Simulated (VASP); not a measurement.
# Ti (P6_3/mmc) in VASP: notebook

Ti is run at these levels: PBEsol+D3(BJ)+U, PBEsol; tasks: single point, relaxation of shape and atoms at fixed volume.

Everything below comes from runs of VASP 6.6.1. Logs are shortened: lines on timing, memory, paths and dates and some standing lists are left out, and cuts for length are marked.

**1. The cell of the first run**

Symmetry: P6_3/mmc, No. 194, hexagonal system. The conventional cell has a = 2.007 Å, b = 2.007 Å, c = 3.839 Å, α = 90.00°, β = 90.00°, γ = 120.00°. Ti (site symmetry -6m2) has 12 Ti at 2.01 to 2.24 Å within 2.7 Å.

**2. Single point, PBEsol+D3(BJ)+U**

The input, INCAR:

```
SYSTEM = Ti
ALGO = Normal
EDIFF = 1E-6
ENCUT = 500
GGA = PS
GGA_COMPAT = .FALSE.
ISIF = 2
ISMEAR = -1
IVDW = 12
LASPH = .TRUE.
LCHARG = .TRUE.
LDAU = .TRUE.
LDAUJ = 0
LDAUL = 2
LDAUPRINT = 1
LDAUTYPE = 2
LDAUU = 6
LELF = .TRUE.
LMAXMIX = 4
LREAL = .FALSE.
LVHAR = .TRUE.
LWAVE = .FALSE.
NBANDS = 19
NELM = 200
PREC = Accurate
SIGMA = 0.08
```

The input, KPOINTS:

```
k-points
0
G
  17 17 9
  0 0 0
```

The input, POSCAR:

```
Ti
1.0
    2.0067806240      0.0000000000      0.0000000000
   -1.0033903120      1.7379230002      0.0000000000
    0.0000000000      0.0000000000      3.8385813905
Ti
2
Direct
    0.3333333333      0.6666666667      0.2500000000
    0.6666666667      0.3333333333      0.7500000000
```

Potentials or basis: VASP PAW PBE potentials, release 64 (Ti_sv).

Started as:

```
$ cat potpaw_PBE.64/Ti_sv/POTCAR > POTCAR
$ mpirun -np 1 vasp_std > vasp.out
```

OUTCAR:

```text
SYSTEM = Ti
   EDIFF = 1E-6
   ENCUT = 500
   GGA = PS
   ISIF = 2
   ISMEAR = -1
   IVDW = 12
   LASPH = .TRUE.
   LREAL = .FALSE.
   NELM = 200
   PREC = Accurate
 IVDW          = 12

 ion  position               nearest neighbor table
   1  0.333  0.667  0.250-   2 2.24   2 2.24   2 2.24   2 2.24   2 2.24   2 2.24
   2  0.667  0.333  0.750-   1 2.24   1 2.24   1 2.24   1 2.24   1 2.24   1 2.24

  LATTYP: Found a hexagonal cell.
 ALAT       =     2.0067806240
 C/A-ratio  =     1.9128056872

  Lattice vectors:

 A1 = (   2.0067806240,   0.0000000000,   0.0000000000)
 A2 = (  -1.0033903120,   1.7379230002,   0.0000000000)
 A3 = (   0.0000000000,   0.0000000000,   3.8385813905)

Analysis of symmetry for initial positions (statically):
=====================================================================
 Subroutine PRICEL returns:
 Original cell was already a primitive cell.

 Routine SETGRP: Setting up the symmetry group for a
 hexagonal supercell.

 Subroutine GETGRP returns: Found 24 space group operations
 (whereof 12 operations were pure point group operations)
 out of a pool of 24 trial point group operations.

The static configuration has the point symmetry D_3d.
 The point group associated with its full space group is D_6h.

Analysis of symmetry for dynamics (positions and initial velocities):
=====================================================================
 Subroutine PRICEL returns:
 Original cell was already a primitive cell.

 Routine SETGRP: Setting up the symmetry group for a
 hexagonal supercell.

 Subroutine GETGRP returns: Found 24 space group operations
 (whereof 12 operations were pure point group operations)
 out of a pool of 24 trial point group operations.

The dynamic configuration has the point symmetry D_3d.
 The point group associated with its full space group is D_6h.

 Subroutine INISYM returns: Found 24 space group operations
 (whereof 12 operations are pure point group operations),
 and found     1 'primitive' translations

[... 173 lines left out ...]
spin component  1

  0.4411  0.0000 -0.0000 -0.0000  0.0000
  0.0000  0.3524 -0.0000  0.0000  0.0000
 -0.0000 -0.0000  0.3842  0.0000 -0.0000
 -0.0000  0.0000  0.0000  0.3524  0.0000
  0.0000  0.0000 -0.0000  0.0000  0.4411

spin component  2

  0.4411  0.0000 -0.0000 -0.0000  0.0000
  0.0000  0.3524 -0.0000  0.0000  0.0000
 -0.0000 -0.0000  0.3842  0.0000 -0.0000
 -0.0000  0.0000  0.0000  0.3524  0.0000
  0.0000  0.0000 -0.0000  0.0000  0.4411

 occupancies and eigenvectors

  o =  0.3524  v = -0.0000  1.0000  0.0000  0.0000 -0.0000  0.0000  0.0000  0.0000  0.0000  0.0000      0.0000  0.0000  0.0000  0.0000  0.0000  0.0000  0.0000  0.0000  0.0000  0.0000
  o =  0.3524  v =  0.0000  0.0000  0.0000  0.0000  0.0000 -0.0000  1.0000  0.0000  0.0000 -0.0000      0.0000  0.0000  0.0000  0.0000  0.0000  0.0000  0.0000  0.0000  0.0000  0.0000
  o =  0.3524  v = -0.0000  0.0000 -0.0000 -1.0000  0.0000  0.0000  0.0000  0.0000  0.0000  0.0000      0.0000  0.0000  0.0000  0.0000  0.0000  0.0000  0.0000  0.0000  0.0000  0.0000
  o =  0.3524  v =  0.0000  0.0000  0.0000  0.0000  0.0000 -0.0000  0.0000 -0.0000 -1.0000  0.0000      0.0000  0.0000  0.0000  0.0000  0.0000  0.0000  0.0000  0.0000  0.0000  0.0000
  o =  0.3842  v = -0.0000  0.0000 -1.0000  0.0000 -0.0000  0.0000  0.0000  0.0000  0.0000  0.0000      0.0000  0.0000  0.0000  0.0000  0.0000  0.0000  0.0000  0.0000  0.0000  0.0000
  o =  0.3842  v =  0.0000  0.0000  0.0000  0.0000  0.0000 -0.0000  0.0000 -1.0000  0.0000 -0.0000      0.0000  0.0000  0.0000  0.0000  0.0000  0.0000  0.0000  0.0000  0.0000  0.0000
  o =  0.4411  v =  0.0000  0.0000  0.0000  0.0000  0.0000 -0.8518  0.0000 -0.0000  0.0000  0.5239      0.0000  0.0000  0.0000  0.0000  0.0000  0.0000  0.0000  0.0000  0.0000  0.0000
  o =  0.4411  v = -0.8518  0.0000 -0.0000  0.0000  0.5239  0.0000  0.0000  0.0000  0.0000  0.0000      0.0000  0.0000  0.0000  0.0000  0.0000  0.0000  0.0000  0.0000  0.0000  0.0000
  o =  0.4411  v =  0.0000  0.0000  0.0000  0.0000  0.0000 -0.5239 -0.0000  0.0000  0.0000 -0.8518      0.0000  0.0000  0.0000  0.0000  0.0000  0.0000  0.0000  0.0000  0.0000  0.0000
  o =  0.4411  v = -0.5239 -0.0000  0.0000  0.0000 -0.8518  0.0000  0.0000  0.0000  0.0000  0.0000      0.0000  0.0000  0.0000  0.0000  0.0000  0.0000  0.0000  0.0000  0.0000  0.0000

 number of electron      24.0000004 magnetization

 Free energy of the ion-electron system (eV)
  ---------------------------------------------------
  ext. energy  EPLUGINS =         0.00000000
  ---------------------------------------------------
  free energy    TOTEN  =        11.69858831 eV

  energy without entropy =       11.71358547  energy(sigma->0) =       11.70608689

 E-fermi :  23.3320     XC(G=0): -17.0750

 val. band max:       23.2742347060   @ k =   0.1176   0.0588   0.1111
 cond. band min:      23.3343207950   @ k =   0.3529   0.2353   0.1111
 fundamental gap:      0.0600860890
 Fermi energy:        23.3320455281

 k-point     1 :       0.0000    0.0000    0.0000
  band No.  band energies     occupation
      1     -36.1792      2.00000
      2     -34.2629      2.00000
      3     -14.3144      2.00000
      4      -7.5085      2.00000
      5      -5.6321      2.00000
      6      -5.6321      2.00000
[... 505 lines left out ...]
      6      -7.8528      2.00000
[... 11 lines left out ...]
     18      31.2510      0.00000
     19      33.7218      0.00000

 [... further k-points ...]

------------------------ aborting loop because EDIFF is reached ----------------------------------------

 Edisp (eV)   -3.13702

 E8    (eV) :    -2.1950

  FORCE on cell =-STRESS in cart. coord.  units (eV):
  Direction    XX          YY          ZZ          XY          YZ          ZX
  --------------------------------------------------------------------------------------
  -------------------------------------------------------------------------------------
  Total      39.55986    39.55986    37.09436    -0.00000     0.00000     0.00000
  in kB    4734.39121  4734.39121  4439.32795    -0.00000     0.00000     0.00000
  external pressure =     4636.04 kB  Pullay stress =        0.00 kB

 VOLUME and BASIS-vectors are now :
 -----------------------------------------------------------------------------
  energy-cutoff  :      500.00
  volume of cell :       13.39
      direct lattice vectors                 reciprocal lattice vectors
     2.006780624  0.000000000  0.000000000     0.498310572  0.287699743  0.000000000
    -1.003390312  1.737923000  0.000000000     0.000000000  0.575399485  0.000000000
     0.000000000  0.000000000  3.838581390     0.000000000  0.000000000  0.260512908

 POSITION                                       TOTAL-FORCE (eV/Angst)
 -----------------------------------------------------------------------------------
     -0.00000      1.15862      0.95965        -0.000000     -0.000000      0.000000
      1.00339      0.57931      2.87894         0.000000      0.000000      0.000000
 -----------------------------------------------------------------------------------
    total drift:                                0.000000     -0.000000      0.000000

  FREE ENERGIE OF THE ION-ELECTRON SYSTEM (eV)
  ---------------------------------------------------
  free  energy   TOTEN  =         8.5615704906 eV

  energy  without entropy=        8.5765676511  energy(sigma->0) =        8.56906907
```

OSZICAR:

```text
N       E                     dE             d eps       ncg     rms          rms(c)
DAV:   1     0.257981575120E+03    0.25798E+03   -0.11758E+04  6622   0.181E+03
DAV:   2     0.346978402087E+02   -0.22328E+03   -0.21734E+03  6381   0.444E+02
DAV:   3     0.152072558601E+02   -0.19491E+02   -0.19075E+02 10467   0.120E+02
DAV:   4     0.145676711166E+02   -0.63958E+00   -0.63403E+00  6869   0.196E+01
DAV:   5     0.145469571314E+02   -0.20714E-01   -0.20710E-01  7638   0.266E+00    0.450E+01
DAV:   6     0.130375589700E+02   -0.15094E+01   -0.65511E-01  9150   0.555E+00    0.272E+01
DAV:   7     0.117606613695E+02   -0.12769E+01   -0.18220E+00  9391   0.839E+00    0.352E+00
DAV:   8     0.117042873511E+02   -0.56374E-01   -0.36721E-01  6349   0.531E+00    0.163E+00
DAV:   9     0.117001238242E+02   -0.41635E-02   -0.22776E-02  7181   0.145E+00    0.330E-01
DAV:  10     0.116984976350E+02   -0.16262E-02   -0.92744E-03  6336   0.825E-01    0.221E-01
DAV:  11     0.116986211386E+02    0.12350E-03   -0.16292E-03  6551   0.363E-01    0.745E-02
DAV:  12     0.116986040224E+02   -0.17116E-04   -0.17645E-04  6877   0.125E-01    0.325E-02
DAV:  13     0.116985951041E+02   -0.89183E-05   -0.45212E-05  6723   0.569E-02    0.478E-03
DAV:  14     0.116985904869E+02   -0.46172E-05   -0.24897E-06  5233   0.161E-02    0.258E-03
DAV:  15     0.116985889642E+02   -0.15227E-05   -0.47844E-07  3168   0.823E-03    0.192E-03
DAV:  16     0.116985883128E+02   -0.65134E-06   -0.83998E-08  3153   0.279E-03
   1 F= 0.85615705E+01 E0= 0.85690691E+01  d E =-.149972E-01
```

stdout:

```text
POSCAR found type information on POSCAR Ti
 POSCAR found :  1 types and       2 ions
 scaLAPACK will be used
 -----------------------------------------------------------------------------
|                                                                             |
|                                                                             |
|     You enforced a specific xc type in the INCAR file but a different       |
|     I HOPE YOU KNOW WHAT YOU ARE DOING!                                     |
|                                                                             |
 -----------------------------------------------------------------------------

 LDA part: xc-table for (Slater+PW92), standard interpolation
 POSCAR, INCAR and KPOINTS ok, starting setup
 FFT: planning ... GRIDC
 FFT: planning ... GRID_SOFT
 FFT: planning ... GRID
 WAVECAR not read
 entering main loop
```

Wall time 70 s (1 thread of Intel Xeon 8481C, shared host); peak memory 0.16 GiB.

What came out:

```yaml
Free_energy: 8.5616 eV
Pressure: 463.6 GPa
Band_gap_on_the_k_mesh: zero (bands 12 and 13 overlap by 1.70 eV)
Dispersion_energy_per_atom: -1.569 eV
```

Eigenvalues of the final occupation matrices:
```
    site  spin  trace               eigenvalues
site 1 d     1   1.97  0.35 0.35 0.38 0.44 0.44
site 1 d     2   1.97  0.35 0.35 0.38 0.44 0.44
site 2 d     1   1.97  0.35 0.35 0.38 0.44 0.44
site 2 d     2   1.97  0.35 0.35 0.38 0.44 0.44
```

Caveat: three body term missing; atoms lie so close that the PAW spheres overlap strongly, which falsifies energies and pressures; the stress differs along the axes, from 444 to 473 GPa; the dispersion term is far too large for a dense solid, which distorts pressure and volume; the PAW data sets were made with another functional, which shifts forces and pressure a little; U without spin polarisation on a metal has little footing; the U is typed as a test and isn't derived for this compound.

[end of part 1 of 3]

The gap in the log of VASP goes by the Fermi energy; the results here count the filled bands.